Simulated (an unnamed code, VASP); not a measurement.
**MgZn3O4 in VASP and in the unnamed code**

Contents of INCAR:

```
PREC = Accurate ; ENCUT = 520
EDIFF = 1E-7 ; ISMEAR = 0
SIGMA = 0.02 ; LREAL = False
LASPH = True ; NELM = 60
ALGO = Normal ; ISIF = 2
LWAVE = False ; LCHARG = False
GGA = PE ; NBANDS = 41
```

KPOINTS

```
Automatic mesh
0
Gamma
  6 6 6
```

POSCAR

```
MgZn3O4
1.0
    4.3133045233      0.0000000000      0.0000000000
    0.0000000000      4.3133045233      0.0000000000
    0.0000000000      0.0000000000      4.3133045233
Mg Zn O
1 3 4
Direct
    0.0000000000      0.0000000000      0.0000000000
    0.5000000000      0.0000000000      0.5000000000
    0.5000000000      0.5000000000      0.0000000000
    0.0000000000      0.5000000000      0.5000000000
    0.0000000000      0.5000000000      0.0000000000
    0.5000000000      0.5000000000      0.5000000000
    0.0000000000      0.0000000000      0.5000000000
    0.5000000000      0.0000000000      0.0000000000
```

Input for the unnamed code:

```yaml
crystal:
  lattice:
    - [4.3133045233, 0.0, 0.0]
    - [0.0, 4.3133045233, 0.0]
    - [0.0, 0.0, 4.3133045233]
  atoms:
    - { symbol: Mg, position: [0.0, 0.0, 0.0] }
    - { symbol: Zn, position: [0.5, 0.0, 0.5] }
    - { symbol: Zn, position: [0.5, 0.5, 0.0] }
    - { symbol: Zn, position: [0.0, 0.5, 0.5] }
    - { symbol: O, position: [0.0, 0.5, 0.0] }
    - { symbol: O, position: [0.5, 0.5, 0.5] }
    - { symbol: O, position: [0.0, 0.0, 0.5] }
    - { symbol: O, position: [0.5, 0.0, 0.0] }
basis:
  ecutwfc: 420
kpoints:
  mp_grid: { grid: [6, 6, 6] }
  band_path:
    path:
      - [[0.0, 0.0, 0.0], [0.0, 0.5, 0.0], [0.5, 0.5, 0.0], [0.0, 0.0, 0.0], [0.5, 0.5, 0.5], [0.0, 0.5, 0.0]]
      - [[0.5, 0.5, 0.5], [0.5, 0.5, 0.0]]
    npoints: 14
hamiltonian:
  xc: pbe
scf:
  occupations: { method: gaussian, width: 0.02 }
  n_extra_bands: 20
output:
  forces: true
  stress: true
  eigenvalues: true
  populations: true
  dos: { projected: true, de: 0.02, nscf_kmesh: { grid: [9, 9, 9] } }
  bader: true
  write_density: true
  write_potential: true
  elf: true
  volumetric_format: npy
```

Alike in both runs: task single point; functional PBE; k mesh 6 × 6 × 6; occupations gaussian, width 0.02 eV; no spin polarisation.

|  | VASP | unnamed code |
| --- | --- | --- |
| version | VASP 6.6.1 | unnamed code |
| potentials or method | VASP PAW PBE potentials, release 64 (Mg, Zn, O), cutoff 520 eV | scalar-relativistic, plane waves, PAW |
| valence electrons in the cell | 62 | 70 |

|  | VASP | unnamed code | unnamed code less VASP |
| --- | --- | --- | --- |
| gap on the k mesh at the Fermi level (eV) | 1.01 | 1.04 | +0.029 |
| least direct gap on the mesh (eV) | 2.24 | 2.27 | +0.027 |
| pressure (GPa) | 0.5 | 0.0 | -0.55 |

VASP's potentials hold 62 valence electrons a cell and the unnamed code's 70, so a difference there can come from the potentials and not from the codes.

How long it took:

- unnamed code: 44 s of wall time on 1 thread of an Intel Xeon 6975P-C (Granite Rapids), started by `dft run input.yaml --threads 1 --pin off --max-ram 2560MiB --backend cpu --events-out ev --progress --plain --runs-dir out`.

Each time is that of a single run on a shared host, so it is rough. A run may also have computed things that aren't shown. The unnamed code was a development build. These times show the scale of the cost.
